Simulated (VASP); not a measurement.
Write the native input for VASP 6.6.1 that does the following.

```yaml
Task: single point
Functional: LDA
Potentials_or_basis: VASP PAW LDA potentials, release 64 (Y_sv, Se, F)
Cutoff: 520 eV
k_mesh: 6 × 6 × 6
Occupations: gaussian, width 0.02 eV
Spin: no spin polarisation
Dipole_correction: no
k_mesh_for_the_DOS: 9 × 9 × 9
Occupations_for_the_DOS: tetrahedron
Further_INCAR_settings: ALGO = Normal; EDIFF = 1e-06; NBANDS = 19
```

Crystal: YSeF.

```
Y Se F
1.0
     1.99694    1.15293    4.50846
    -1.99694    1.15293    4.50846
     0.00000   -2.30586    4.50846
Y Se F
1 1 1
Direct
  0.70885 0.70885 0.70885
  0.49687 0.49687 0.49687
  0.00327 0.00327 0.00327
```

These files were run (other wordings do the same):

POSCAR

```
YSeF
1.0
    1.9969357564      1.1529313965      4.5084559582
   -1.9969357564      1.1529313965      4.5084559582
    0.0000000000     -2.3058627930      4.5084559582
Y Se F
1 1 1
Direct
    0.7088474183      0.7088474183      0.7088474183
    0.4968709024      0.4968709024      0.4968709024
    0.0032740294      0.0032740294      0.0032740294
```

INCAR.step1

```
PREC = Accurate
ENCUT = 520
EDIFF = 1E-6
ISMEAR = 0
SIGMA = 0.02
LREAL = F
LASPH = T
NELM = 120
ALGO = Normal
ISIF = 2
LWAVE = F
LCHARG = T
LMAXMIX = 4
NBANDS = 19
GGA_COMPAT = F
NEDOS = 2001
LORBIT = 11
```

KPOINTS.step1

```
Automatic mesh
0
Gamma
  6 6 6
```

INCAR.step2

```
PREC = Accurate
ENCUT = 520
EDIFF = 1E-6
ISMEAR = -5
SIGMA = 0.02
LREAL = F
LASPH = T
NELM = 120
ALGO = Normal
ISIF = 2
LWAVE = F
LCHARG = F
LMAXMIX = 4
LORBIT = 10
NBANDS = 19
NEDOS = 2001
ICHARG = 11
GGA_COMPAT = F
```

KPOINTS.step2

```
Automatic mesh
0
Gamma
  9 9 9
```

Potentials or basis: VASP PAW LDA potentials, release 64 (Y_sv, Se, F).

Command:

```sh
$ cat potpaw_LDA.64/Y_sv/POTCAR potpaw_LDA.64/Se/POTCAR potpaw_LDA.64/F/POTCAR > POTCAR
$ cp INCAR.step1 INCAR
$ cp KPOINTS.step1 KPOINTS
$ mpirun -np 1 vasp_std > vasp.out
$ cp INCAR.step2 INCAR
$ cp KPOINTS.step2 KPOINTS
$ mpirun -np 1 vasp_std > vasp.out
```

Results of the run:

* Valence electrons inside the program's atomic spheres: Y 9.47; Se 3.95; F 6.07

Run time: 2.9 min on 1 thread of AMD EPYC (Zen 3), on a shared host, peak memory 0.26 GiB.
